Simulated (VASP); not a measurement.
# TeWO in VASP: single point with PBE

Aim: the single point of TeWO with PBE.

Program: VASP 6.6.1. These are calculated values, not measurements. Logs are shortened: lines on timing, memory, paths and dates and some standing lists are left out, and cuts for length are marked.

**1. The cell of the first run**

The cell holds a slab with vacuum, 3 atoms: a = 3.046 Å, b = 3.167 Å, c = 30.171 Å, α = 90.00°, β = 90.00°, γ = 118.74°.

**2. Single point, PBE (uniaxial x strain -5.0%)**

Contents of INCAR:

```
SYSTEM = TeWO
PREC = Accurate
ENCUT = 520
EDIFF = 1E-6
ISMEAR = -1
SIGMA = 0.02
LREAL = .False.
LASPH = .True.
NELM = 80
ALGO = Normal
ISIF = 2
LWAVE = .False.
LCHARG = .True.
LDIPOL = .True.
IDIPOL = 3
DIPOL = 0.5 0.5 0.298
GGA = PE
LELF = .True.
LVHAR = .True.
LVACPOTAV = .True.
NBANDS = 20
```

Contents of KPOINTS:

```
regular mesh
0
Gamma
  12 12 1
  0 0 0
```

Contents of POSCAR:

```
TeWO
1.0
    3.0463538343      0.0000000000      0.0000000000
   -1.5231769172      2.7770734836      0.0000000000
    0.0000000000      0.0000000000     30.1707239296
W O Te
1 1 1
Direct
   -0.0002892332     -0.0005784665      0.3093700550
    0.3256872404      0.6513744808      0.3436855433
    0.6746019929      0.3492039857      0.2418516656
```

Potentials or basis: VASP PAW PBE potentials, release 64 (W_sv, O, Te).

Started as:

```console
$ cat potpaw_PBE.64/W_sv/POTCAR potpaw_PBE.64/O/POTCAR potpaw_PBE.64/Te/POTCAR > POTCAR
$ mpirun -np 1 vasp_std > vasp.out
```

OUTCAR:

```text
SYSTEM = TeWO
   PREC = Accurate
   ENCUT = 520
   EDIFF = 1E-6
   ISMEAR = -1
   LREAL = .False.
   LASPH = .True.
   NELM = 80
   ISIF = 2
   GGA = PE

 ion  position               nearest neighbor table
   1  1.000  0.999  0.309-   2 2.08   2 2.08   2 2.09   3 2.72   3 2.72   3 2.72
   2  0.326  0.651  0.344-   1 2.08   1 2.08   1 2.09
   3  0.675  0.349  0.242-   1 2.72   1 2.72   1 2.72

  LATTYP: Found a base centered orthorhombic cell.
 ALAT       =     3.0463538343
 B/A-ratio  =     1.8232113764
 C/A-ratio  =     9.9038803667

  Lattice vectors:

 A1 = (   1.5231769172,  -2.7770734836,   0.0000000000)
 A2 = (   1.5231769171,   2.7770734836,   0.0000000000)
 A3 = (   0.0000000000,   0.0000000000,  30.1707239296)

Analysis of symmetry for initial positions (statically):
=====================================================================
 Subroutine PRICEL returns:
 Original cell was already a primitive cell.

 Routine SETGRP: Setting up the symmetry group for a
 base centered orthorhombic supercell.

 Subroutine GETGRP returns: Found  2 space group operations
 (whereof  2 operations were pure point group operations)
 out of a pool of  8 trial point group operations.

The static configuration has the point symmetry C_1h.

Analysis of symmetry for dynamics (positions and initial velocities):
=====================================================================
 Subroutine PRICEL returns:
 Original cell was already a primitive cell.

 Routine SETGRP: Setting up the symmetry group for a
 base centered orthorhombic supercell.

 Subroutine GETGRP returns: Found  2 space group operations
 (whereof  2 operations were pure point group operations)
 out of a pool of  8 trial point group operations.

The dynamic configuration has the point symmetry C_1h.

 Subroutine INISYM returns: Found  2 space group operations
 (whereof  2 operations are pure point group operations),
 and found     1 'primitive' translations

----------------------------------------------------------------------------------------

                                     Primitive cell

  volume of cell :     255.2428

  direct lattice vectors                    reciprocal lattice vectors
     3.046353834  0.000000000  0.000000000     0.328261277  0.180045650  0.000000000
    -1.523176917  2.777073484  0.000000000     0.000000000  0.360091300  0.000000000
     0.000000000  0.000000000 30.170723930     0.000000000  0.000000000  0.033144713

  length of vectors
     3.046353834  3.167365633 30.170723930     0.374395382  0.360091300  0.033144713

  position of ions in fractional coordinates (direct lattice)
     0.999710767  0.999421533  0.309370055
     0.325687240  0.651374481  0.343685543
     0.674601993  0.349203986  0.241851666

  ion indices of the primitive-cell ions
   primitive index   ion index
                 1           1
                 2           2
                 3           3

----------------------------------------------------------------------------------------

 KPOINTS: regular mesh

Automatic generation of k-mesh.
 Grid dimensions read from file:
 generate k-points for:   12   12    1

 Generating k-lattice:

  Cartesian coordinates                     Fractional coordinates (reciprocal lattice)
     0.027355106  0.015003804  0.000000000     0.083333333  0.000000000  0.000000000
     0.000000000  0.030007608  0.000000000     0.000000000  0.083333333  0.000000000
     0.000000000  0.000000000  0.033144713     0.000000000  0.000000000  1.000000000

  Length of vectors
     0.031199615  0.030007608  0.033144713

  Shift w.r.t. Gamma in fractional coordinates (k-lattice)
     0.000000000  0.000000000  0.000000000

 Subroutine IBZKPT returns following result:
 ===========================================

 Found     43 irreducible k-points:

 Following reciprocal coordinates:
            Coordinates               Weight
  0.000000  0.000000  0.000000      1.000000
  0.083333  0.000000  0.000000      4.000000
  0.166667  0.000000  0.000000      4.000000
  0.250000  0.000000  0.000000      4.000000
  0.333333  0.000000  0.000000      4.000000
  0.416667  0.000000  0.000000      4.000000
[... 16 lines left out ...]
  0.333333  0.166667  0.000000      4.000000
  0.416667  0.166667  0.000000      4.000000
 [... further k-points ...]
   k-points           NKPTS =     43   k-points in BZ     NKDIM =     43   number of bands    NBANDS=     20
   number of dos      NEDOS =    301   number of ions     NIONS =      3
   total plane-waves  NPLWV = 129024
   dimension x,y,z NGX =    24 NGY =   24 NGZ =  224
   dimension x,y,z NGXF=    48 NGYF=   48 NGZF=  448
   ions per type =               1   1   1
   NGX,Y,Z   is equivalent  to a cutoff of  13.10, 12.60, 12.34 a.u.
   NGXF,Y,Z  is equivalent  to a cutoff of  26.19, 25.19, 24.69 a.u.
 SYSTEM =  TeWO
   PREC   = accura    normal or accurate (medium, high low for compatibility)
   ISTART =      0    job   : 0-new  1-cont  2-samecut
   ICHARG =      2    charge: 1-file 2-atom 10-const
   ISPIN  =      1    spin polarized calculation?
   LNONCOLLINEAR =      F non collinear calculations
   LSORBIT =      F    spin-orbit coupling
   LASPH  =      T    aspherical Exc in radial PAW
   ENCUT  =  520.0 eV  38.22 Ry    6.18 a.u.   5.66  5.89 56.10*2*pi/ulx,y,z
   NELM   =     80;   NELMIN=  2; NELMDL= -5     # of ELM steps
   EDIFF  = 0.1E-05   stopping-criterion for ELM
   LREAL  =      F    real-space projection
   EDIFFG = 0.1E-04   stopping-criterion for IOM
   NSW    =      0    number of steps for IOM
   IBRION =     -1    ionic relax: 0-MD 1-quasi-New 2-CG
   NFREE  =      0    steps in history (QN), initial steepest desc. (CG)
   ISIF   =      2    stress and relaxation
   ISYM   =      2    0-nonsym 1-usesym 2-fastsym
   POTIM  = 0.5000    time-step for ionic-motion
   TEBEG  =    0.0;   TEEND  =   0.0 temperature during run
   PSTRESS=    0.0 pullay stress
   NELECT =      26.0000    total number of electrons
   NUPDOWN=      -1.0000    fix difference up-down
   EMIN   =  10.00;   EMAX   =-10.00  energy-range for DOS
   EFERMI =   0.00;   METHOD = LEGACY
   ISMEAR =    -1;   SIGMA  =   0.02  broadening in eV -4-tet -1-fermi 0-gaus
   EFERMI_NEDOS =   21; number of points for ismear=-14 and -15
   IALGO  =     38    algorithm
   IMIX   =      4    mixing-type and parameters
     AMIX     =   0.40;   BMIX     =  1.00
     AMIX_MAG =   1.60;   BMIX_MAG =  1.00
  volume/ion in A,a.u.               =      85.08       574.15
  Fermi-wavevector in a.u.,A,eV,Ry     =   0.764566  1.444820  7.953431  0.584561
  Thomas-Fermi vector in A             =   1.864495
   LORBIT       =      0    0 simple, 1 ext, 2 COOP (PROOUT), +10 PAW based schemes
   GGA     = PE    functional components
   LHFCALC =     F    Hartree Fock is set to
   AEXX    =    0.0000 exact exchange contribution
   IVDW    =     0    specifies the selected vdW correction
   LEPSILON=     F    determine dielectric tensor
   LRPA    =     F    only Hartree local field effects (RPA)
 non-spin polarized calculation
  energy-cutoff  :      520.00
  volume of cell :      255.24
 maximum number of plane-waves:      6980
   NGX = 11   NGY = 11   NGZ =113

 number of electron      26.0000001 magnetization

 dipolmoment           0.000000      0.000000      0.099630 electrons x Angstroem

 Free energy of the ion-electron system (eV)
  ---------------------------------------------------
  ext. energy  EPLUGINS =         0.00000000
  ---------------------------------------------------
  free energy    TOTEN  =       -22.38405282 eV

  energy without entropy =      -22.38401417  energy(sigma->0) =      -22.38403350

 E-fermi :  -1.6442     XC(G=0):  -2.6102

 val. band max:       -1.7374879781   @ k =   0.0000   0.0000   0.0000
 cond. band min:      -1.5398597971   @ k =   0.3333   0.3333   0.0000
 fundamental gap:      0.1976281810
 Fermi energy:        -1.6442194417

 k-point     1 :       0.0000    0.0000    0.0000
  band No.  band energies     occupation
      1     -76.6914      2.00000
      2     -40.9609      2.00000
      3     -40.8091      2.00000
      4     -40.6669      2.00000
      5     -21.5976      2.00000
      6     -16.7504      2.00000
[... 12 lines left out ...]
     19       2.8299      0.00000
     20       2.9769      0.00000

 k-point     2 :       0.0833    0.0000    0.0000
  band No.  band energies     occupation
      1     -76.6897      2.00000
      2     -40.9557      2.00000
      3     -40.8197      2.00000
      4     -40.6943      2.00000
      5     -21.5577      2.00000
      6     -16.6251      2.00000
[... 12 lines left out ...]
     19       2.5896      0.00000
     20       2.8888      0.00000

 k-point     3 :       0.1667    0.0000    0.0000
  band No.  band energies     occupation
      1     -76.6852      2.00000
      2     -40.9421      2.00000
      3     -40.8569      2.00000
      4     -40.7590      2.00000
      5     -21.4561      2.00000
      6     -16.2463      2.00000
[... 12 lines left out ...]
     19       2.4774      0.00000
     20       2.8602      0.00000

 k-point     4 :       0.2500    0.0000    0.0000
  band No.  band energies     occupation
      1     -76.6790      2.00000
      2     -40.9523      2.00000
      3     -40.9095      2.00000
      4     -40.8147      2.00000
      5     -21.3343      2.00000
      6     -15.6126      2.00000
[... 429 lines left out ...]
 k-point    23 :       0.3333    0.1667    0.0000
  band No.  band energies     occupation
      1     -76.6682      2.00000
      2     -41.1036      2.00000
      3     -40.9174      2.00000
      4     -40.8690      2.00000
      5     -21.1400      2.00000
      6     -13.6064      2.00000
[... 12 lines left out ...]
     19       4.8049      0.00000
     20       5.7318      0.00000

 k-point    24 :       0.4167    0.1667    0.0000
  band No.  band energies     occupation
      1     -76.6660      2.00000
      2     -41.1189      2.00000
      3     -40.9414      2.00000
      4     -40.8656      2.00000
      5     -21.1188      2.00000
      6     -13.0246      2.00000
[... 12 lines left out ...]
     19       5.8524      0.00000
     20       6.1295      0.00000

 [... further k-points ...]

------------------------ aborting loop because EDIFF is reached ----------------------------------------

  FORCE on cell =-STRESS in cart. coord.  units (eV):
  Direction    XX          YY          ZZ          XY          YZ          ZX
  --------------------------------------------------------------------------------------
  -------------------------------------------------------------------------------------
  Total        4.4288444      0.9376346      1.2763873     -0.0000000     -0.0095127      0.0000000
  in kB       27.8001769      5.8856002      8.0119754     -0.0000000     -0.0597122      0.0000000
  external PRESSURE =      13.8992509 kB  Pullay stress =       0.0000000 kB

 VOLUME and BASIS-vectors are now :
 -----------------------------------------------------------------------------
  energy-cutoff  :      520.00
  volume of cell :      255.24
      direct lattice vectors                 reciprocal lattice vectors
     3.046353834  0.000000000  0.000000000     0.328261277  0.180045650  0.000000000
    -1.523176917  2.777073484  0.000000000     0.000000000  0.360091300  0.000000000
     0.000000000  0.000000000 30.170723930     0.000000000  0.000000000  0.033144713

 POSITION                                       TOTAL-FORCE (eV/Angst)
 -----------------------------------------------------------------------------------
      1.52318      2.77547      9.33392         0.000000     -0.013026     -0.050299
     -0.00000      1.80891     10.36924        -0.000000      0.005272      0.458849
      1.52318      0.96977      7.29684        -0.000000      0.007754     -0.408550
 -----------------------------------------------------------------------------------
    total drift:                               -0.000001     -0.000278     -0.000581

  FREE ENERGIE OF THE ION-ELECTRON SYSTEM (eV)
  ---------------------------------------------------
  free  energy   TOTEN  =       -22.3840528245 eV

  energy  without entropy=      -22.3840141740  energy(sigma->0) =      -22.38403350

 vacuum level on the upper side and lower side of the slab         3.754         1.623
```

It took 5.6 min on 1 thread of Intel Xeon Platinum 8259CL at 2.50GHz (Skylake/Cascade Lake), shared host; peak memory 0.51 GiB.

Results:

| Property | Result |
| --- | --- |
| Free energy | -22.3841 eV |
| Largest force | 0.459 eV/Å |
| Band gap on the k mesh | 0.20 eV (least direct gap 0.44 eV) |

Forces in eV/Å, atoms in the order of the input:
```
W    0.000 -0.013 -0.050
O    0.000  0.005  0.459
Te   0.000  0.008 -0.409
```

Caveat: the cell differs from its parent crystal (uniaxial x strain -5.0%); spin-orbit coupling is left out, which moves the levels of the heavy elements.
